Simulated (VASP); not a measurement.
# Lu (P6_3/mmc) in VASP: single point with revPBE

Aim: the single point of Lu with revPBE.

All numbers are computed with VASP 6.6.1; they aren't measurements. Logs are shortened: lines on timing, memory, paths and dates and some standing lists are left out, and cuts for length are marked.

## (1) The cell of the first run

Symmetry: P6_3/mmc, No. 194, hexagonal system. The conventional cell has a = 3.503 Å, b = 3.503 Å, c = 5.551 Å, α = 90.00°, β = 90.00°, γ = 120.00°. Within 4.5 Å of Lu (site symmetry -6m2) lie 12 Lu at 3.43 to 3.50 Å.

## (2) Single point, revPBE

INCAR

```
SYSTEM = Lu
  ALGO = Normal
  EDIFF = 1E-6
  ENCUT = 520
  GGA = RE
  ISIF = 2
  ISMEAR = -1
  LASPH = .True.
  LCHARG = .False.
  LREAL = .False.
  LWAVE = .False.
  NBANDS = 32
  NELM = 60
  PREC = Accurate
  SIGMA = 0.05
```

KPOINTS

```
k-points
0
Gamma
  5 5 3
  0 0 0
```

POSCAR

```
Lu
1.0
    3.5031000000      0.0000000000      0.0000000000
   -1.7515500000      3.0337735920      0.0000000000
    0.0000000000      0.0000000000      5.5509000000
Lu
2
Direct
    0.6666666667      0.3333333333      0.7500000000
    0.3333333333      0.6666666667      0.2500000000
```

Potentials or basis: VASP PAW PBE potentials, release 64 (Lu).

The run is started by

```
cat potpaw_PBE.64/Lu/POTCAR > POTCAR
mpirun -np 1 vasp_std > vasp.out
```

OUTCAR:

```text
SYSTEM = Lu
   EDIFF = 1E-6
   ENCUT = 520
   GGA = RE
   ISIF = 2
   ISMEAR = -1
   LASPH = .True.
   LREAL = .False.
   NELM = 60
   PREC = Accurate

 ion  position               nearest neighbor table
   1  0.667  0.333  0.750-   2 3.43   2 3.43   2 3.43   2 3.43   2 3.43   2 3.43
   2  0.333  0.667  0.250-   1 3.43   1 3.43   1 3.43   1 3.43   1 3.43   1 3.43

  LATTYP: Found a hexagonal cell.
 ALAT       =     3.5031000000
 C/A-ratio  =     1.5845679541

  Lattice vectors:

 A1 = (   3.5031000000,   0.0000000000,   0.0000000000)
 A2 = (  -1.7515500000,   3.0337735920,   0.0000000000)
 A3 = (   0.0000000000,   0.0000000000,   5.5509000000)

Analysis of symmetry for initial positions (statically):
=====================================================================
 Subroutine PRICEL returns:
 Original cell was already a primitive cell.

 Routine SETGRP: Setting up the symmetry group for a
 hexagonal supercell.

 Subroutine GETGRP returns: Found 24 space group operations
 (whereof 12 operations were pure point group operations)
 out of a pool of 24 trial point group operations.

The static configuration has the point symmetry D_3d.
 The point group associated with its full space group is D_6h.

Analysis of symmetry for dynamics (positions and initial velocities):
=====================================================================
 Subroutine PRICEL returns:
 Original cell was already a primitive cell.

 Routine SETGRP: Setting up the symmetry group for a
 hexagonal supercell.

 Subroutine GETGRP returns: Found 24 space group operations
 (whereof 12 operations were pure point group operations)
 out of a pool of 24 trial point group operations.

The dynamic configuration has the point symmetry D_3d.
 The point group associated with its full space group is D_6h.

 Subroutine INISYM returns: Found 24 space group operations
 (whereof 12 operations are pure point group operations),
 and found     1 'primitive' translations

----------------------------------------------------------------------------------------

                                     Primitive cell

  volume of cell :      58.9928

  direct lattice vectors                    reciprocal lattice vectors
     3.503100000  0.000000000  0.000000000     0.285461448  0.164811244  0.000000000
    -1.751550000  3.033773592  0.000000000     0.000000000  0.329622488  0.000000000
     0.000000000  0.000000000  5.550900000     0.000000000  0.000000000  0.180150967

  length of vectors
     3.503100000  3.503100000  5.550900000     0.329622488  0.329622488  0.180150967

  position of ions in fractional coordinates (direct lattice)
     0.666666667  0.333333333  0.750000000
     0.333333333  0.666666667  0.250000000

  ion indices of the primitive-cell ions
   primitive index   ion index
                 1           1
                 2           2

----------------------------------------------------------------------------------------

 KPOINTS: k-points

Automatic generation of k-mesh.
 Grid dimensions read from file:
 generate k-points for:    5    5    3

 Generating k-lattice:

  Cartesian coordinates                     Fractional coordinates (reciprocal lattice)
     0.057092290  0.032962249  0.000000000     0.200000000 -0.000000000  0.000000000
     0.000000000  0.065924498  0.000000000     0.000000000  0.200000000  0.000000000
     0.000000000  0.000000000  0.060050322     0.000000000  0.000000000  0.333333333

  Length of vectors
     0.065924498  0.065924498  0.060050322

  Shift w.r.t. Gamma in fractional coordinates (k-lattice)
     0.000000000  0.000000000  0.000000000

 Subroutine IBZKPT returns following result:
 ===========================================

 Found     10 irreducible k-points:

 Following reciprocal coordinates:
            Coordinates               Weight
  0.000000  0.000000  0.000000      1.000000
  0.200000  0.000000  0.000000      6.000000
  0.400000  0.000000  0.000000      6.000000
  0.200000  0.200000  0.000000      6.000000
  0.400000  0.200000  0.000000      6.000000
  0.000000  0.000000  0.333333      2.000000
  0.200000  0.000000  0.333333     12.000000
  0.400000  0.000000  0.333333     12.000000
  0.200000  0.200000  0.333333     12.000000
  0.400000  0.200000  0.333333     12.000000
   k-points           NKPTS =     10   k-points in BZ     NKDIM =     10   number of bands    NBANDS=     32
   number of dos      NEDOS =    301   number of ions     NIONS =      2
   total plane-waves  NPLWV =  32928
   dimension x,y,z NGX =    28 NGY =   28 NGZ =   42
   dimension x,y,z NGXF=    56 NGYF=   56 NGZF=   84
   ions per type =               2
   NGX,Y,Z   is equivalent  to a cutoff of  13.29, 13.29, 12.58 a.u.
   NGXF,Y,Z  is equivalent  to a cutoff of  26.58, 26.58, 25.16 a.u.
 SYSTEM =  Lu
   PREC   = accura    normal or accurate (medium, high low for compatibility)
   ISTART =      0    job   : 0-new  1-cont  2-samecut
   ICHARG =      2    charge: 1-file 2-atom 10-const
   ISPIN  =      1    spin polarized calculation?
   LNONCOLLINEAR =      F non collinear calculations
   LSORBIT =      F    spin-orbit coupling
   LASPH  =      T    aspherical Exc in radial PAW
   ENCUT  =  520.0 eV  38.22 Ry    6.18 a.u.   6.51  6.51 10.32*2*pi/ulx,y,z
   NELM   =     60;   NELMIN=  2; NELMDL= -5     # of ELM steps
   EDIFF  = 0.1E-05   stopping-criterion for ELM
   LREAL  =      F    real-space projection
   EDIFFG = 0.1E-04   stopping-criterion for IOM
   NSW    =      0    number of steps for IOM
   IBRION =     -1    ionic relax: 0-MD 1-quasi-New 2-CG
   NFREE  =      0    steps in history (QN), initial steepest desc. (CG)
   ISIF   =      2    stress and relaxation
   ISYM   =      2    0-nonsym 1-usesym 2-fastsym
   POTIM  = 0.5000    time-step for ionic-motion
   TEBEG  =    0.0;   TEEND  =   0.0 temperature during run
   PSTRESS=    0.0 pullay stress
   NELECT =      50.0000    total number of electrons
   NUPDOWN=      -1.0000    fix difference up-down
   EMIN   =  10.00;   EMAX   =-10.00  energy-range for DOS
   EFERMI =   0.00;   METHOD = LEGACY
   ISMEAR =    -1;   SIGMA  =   0.05  broadening in eV -4-tet -1-fermi 0-gaus
   EFERMI_NEDOS =   21; number of points for ismear=-14 and -15
   IALGO  =     38    algorithm
   IMIX   =      4    mixing-type and parameters
     AMIX     =   0.40;   BMIX     =  1.00
     AMIX_MAG =   1.60;   BMIX_MAG =  1.00
  volume/ion in A,a.u.               =      29.50       199.05
  Fermi-wavevector in a.u.,A,eV,Ry     =   1.549287  2.927727 32.657919  2.400289
  Thomas-Fermi vector in A             =   2.654115
   LORBIT       =      0    0 simple, 1 ext, 2 COOP (PROOUT), +10 PAW based schemes
   GGA     = RE    functional components
   LHFCALC =     F    Hartree Fock is set to
   AEXX    =    0.0000 exact exchange contribution
   IVDW    =     0    specifies the selected vdW correction
   LEPSILON=     F    determine dielectric tensor
   LRPA    =     F    only Hartree local field effects (RPA)
 non-spin polarized calculation
  energy-cutoff  :      520.00
  volume of cell :       58.99
 maximum number of plane-waves:      1617
 NGX is ok and might be reduce to    28

 number of electron      49.9999998 magnetization

 Free energy of the ion-electron system (eV)
  ---------------------------------------------------
  ext. energy  EPLUGINS =         0.00000000
  ---------------------------------------------------
  free energy    TOTEN  =        -8.44317722 eV

  energy without entropy =       -8.40023303  energy(sigma->0) =       -8.42170513

 E-fermi :   2.2270     XC(G=0): -10.4904

 val. band max:        2.1735069495   @ k =   0.4000   0.2000   0.3333
 cond. band min:       2.2346728359   @ k =   0.2000   0.0000   0.0000
 fundamental gap:      0.0611658864
 Fermi energy:         2.2269860464

 k-point     1 :       0.0000    0.0000    0.0000
  band No.  band energies     occupation
      1     -53.9958      2.00000
      2     -53.9643      2.00000
      3     -24.9133      2.00000
      4     -24.4975      2.00000
      5     -24.4975      2.00000
      6     -24.4226      2.00000
[... 24 lines left out ...]
     31       5.7928      0.00000
     32       5.7928      0.00000

 k-point     2 :       0.2000    0.0000    0.0000
  band No.  band energies     occupation
      1     -53.9876      2.00000
      2     -53.9615      2.00000
      3     -24.8563      2.00000
      4     -24.6103      2.00000
      5     -24.5385      2.00000
      6     -24.5343      2.00000
[... 24 lines left out ...]
     31       5.7424      0.00000
     32       6.0483      0.00000

 k-point     3 :       0.4000    0.0000    0.0000
  band No.  band energies     occupation
      1     -53.9726      2.00000
      2     -53.9588      2.00000
      3     -24.7939      2.00000
      4     -24.7333      2.00000
      5     -24.7136      2.00000
      6     -24.5898      2.00000
[... 24 lines left out ...]
     31       7.7364      0.00000
     32       8.0343      0.00000

 k-point     4 :       0.2000    0.2000    0.0000
  band No.  band energies     occupation
      1     -53.9759      2.00000
      2     -53.9590      2.00000
      3     -24.7630      2.00000
      4     -24.7067      2.00000
      5     -24.6991      2.00000
      6     -24.5758      2.00000
[... 24 lines left out ...]
     31       6.9701      0.00000
     32       7.8759      0.00000

 k-point     5 :       0.4000    0.2000    0.0000
  band No.  band energies     occupation
      1     -53.9662      2.00000
      2     -53.9598      2.00000
      3     -24.7914      2.00000
      4     -24.7103      2.00000
      5     -24.6667      2.00000
      6     -24.6564      2.00000
[... 24 lines left out ...]
     31       7.6390      0.00000
     32       8.4742      0.00000

 k-point     6 :       0.0000    0.0000    0.3333
  band No.  band energies     occupation
      1     -53.9879      2.00000
      2     -53.9722      2.00000
      3     -24.7926      2.00000
      4     -24.5415      2.00000
      5     -24.4789      2.00000
      6     -24.4789      2.00000
[... 24 lines left out ...]
     31       6.8073      0.00000
     32       6.8073      0.00000

 k-point     7 :       0.2000    0.0000    0.3333
  band No.  band energies     occupation
      1     -53.9811      2.00000
      2     -53.9681      2.00000
      3     -24.7833      2.00000
      4     -24.6287      2.00000
      5     -24.5612      2.00000
      6     -24.5108      2.00000
[... 24 lines left out ...]
     31       6.6684      0.00000
     32       6.7005      0.00000

 k-point     8 :       0.4000    0.0000    0.3333
  band No.  band energies     occupation
      1     -53.9692      2.00000
      2     -53.9623      2.00000
      3     -24.8502      2.00000
      4     -24.7959      2.00000
      5     -24.5987      2.00000
      6     -24.5602      2.00000
[... 24 lines left out ...]
     31       7.5323      0.00000
     32       8.0449      0.00000

 k-point     9 :       0.2000    0.2000    0.3333
  band No.  band energies     occupation
      1     -53.9717      2.00000
      2     -53.9632      2.00000
      3     -24.8022      2.00000
      4     -24.7483      2.00000
      5     -24.5946      2.00000
      6     -24.5927      2.00000
[... 24 lines left out ...]
     31       7.3679      0.00000
     32       7.5418      0.00000

 k-point    10 :       0.4000    0.2000    0.3333
  band No.  band energies     occupation
      1     -53.9646      2.00000
      2     -53.9614      2.00000
      3     -24.8315      2.00000
      4     -24.7958      2.00000
      5     -24.6702      2.00000
      6     -24.6011      2.00000
[... 24 lines left out ...]
     31       7.8045      0.00000
     32       8.2253      0.00000

------------------------ aborting loop because EDIFF is reached ----------------------------------------

  FORCE on cell =-STRESS in cart. coord.  units (eV):
  Direction    XX          YY          ZZ          XY          YZ          ZX
  --------------------------------------------------------------------------------------
  -------------------------------------------------------------------------------------
  Total        0.7004248      0.7004248      0.1296979      0.0000000      0.0000000      0.0000000
  in kB       19.0227354     19.0227354      3.5224463      0.0000000      0.0000000      0.0000000
  external PRESSURE =      13.8559724 kB  Pullay stress =       0.0000000 kB

 VOLUME and BASIS-vectors are now :
 -----------------------------------------------------------------------------
  energy-cutoff  :      520.00
  volume of cell :       58.99
      direct lattice vectors                 reciprocal lattice vectors
     3.503100000  0.000000000  0.000000000     0.285461448  0.164811244  0.000000000
    -1.751550000  3.033773592  0.000000000     0.000000000  0.329622488  0.000000000
     0.000000000  0.000000000  5.550900000     0.000000000  0.000000000  0.180150967

 POSITION                                       TOTAL-FORCE (eV/Angst)
 -----------------------------------------------------------------------------------
      1.75155      1.01126      4.16318        -0.000000     -0.000000      0.000000
     -0.00000      2.02252      1.38773         0.000000      0.000000      0.000000
 -----------------------------------------------------------------------------------
    total drift:                               -0.000000      0.000000     -0.000000

  FREE ENERGIE OF THE ION-ELECTRON SYSTEM (eV)
  ---------------------------------------------------
  free  energy   TOTEN  =        -8.4431772236 eV

  energy  without entropy=       -8.4002330322  energy(sigma->0) =       -8.42170513
```

Wall time 20 s (1 thread of Intel Xeon 8481C, shared host); peak memory 0.18 GiB.

Results:

```yaml
Free_energy: -8.4432 eV
Pressure: 1.4 GPa
Band_gap_on_the_k_mesh: zero (bands 25 and 26 overlap by 1.19 eV)
```

Caveat: the k points lie up to 0.41 Å⁻¹ apart, too coarse for converged energies and pressures of a metal; the PAW data sets were made with another functional, which shifts forces and pressure a little; spin-orbit coupling is left out, which moves the levels of the heavy elements.

The gap in the log of VASP goes by the Fermi energy; the results here count the filled bands.